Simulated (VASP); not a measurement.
A run of VASP 6.6.1 is set up as follows.

The input INCAR:

```
SYSTEM = Ga
PREC     = Accurate       ! precision mode
ENCUT    = 500            ! plane-wave cutoff, eV
EDIFF    = 1E-6           ! SCF threshold, eV
ISMEAR   = -1             ! smearing method
SIGMA    = 0.05           ! smearing width, eV
LREAL    = .FALSE.        ! projectors in reciprocal space
LASPH    = .TRUE.         ! aspherical terms in the spheres
NELM     = 120            ! most SCF steps
ALGO     = Normal         ! electronic algorithm
ISIF     = 2              ! what is computed and relaxed
LWAVE    = .FALSE.        ! write WAVECAR
LCHARG   = .FALSE.        ! write CHGCAR
GGA      = PE             ! functional
NBANDS   = 12             ! bands
GGA_COMPAT= .FALSE.
```

KPOINTS

```
regular mesh
0
G
  17 17 15
  0 0 0
```

Contents of POSCAR:

```
Ga
1.0
    2.1833885848      0.0000000000      0.0000000000
   -1.0916942924      1.8908699808      0.0000000000
    0.0000000000      0.0000000000      2.1121792787
Ga
1
Direct
    0.0000000000      0.0000000000      0.0000000000
```

Potentials or basis: VASP PAW PBE potentials, release 64 (Ga_d).

Launch:

```bash
$ cat potpaw_PBE.64/Ga_d/POTCAR > POTCAR
$ mpirun -np 1 vasp_std > vasp.out
```

(1) Predict the band gap on the k mesh.

(2) What does it give for the pressure?

Answers

(1) zero (an odd number of electrons rules out a gap without spin polarisation).

(2) 276.3 GPa.

Caveat: the cell stands under pressure.

The PBE single point behind this took 9.7 s (wall time) on one MPI rank of Intel Xeon 8481C. The host was shared with other jobs, which can slow a run.
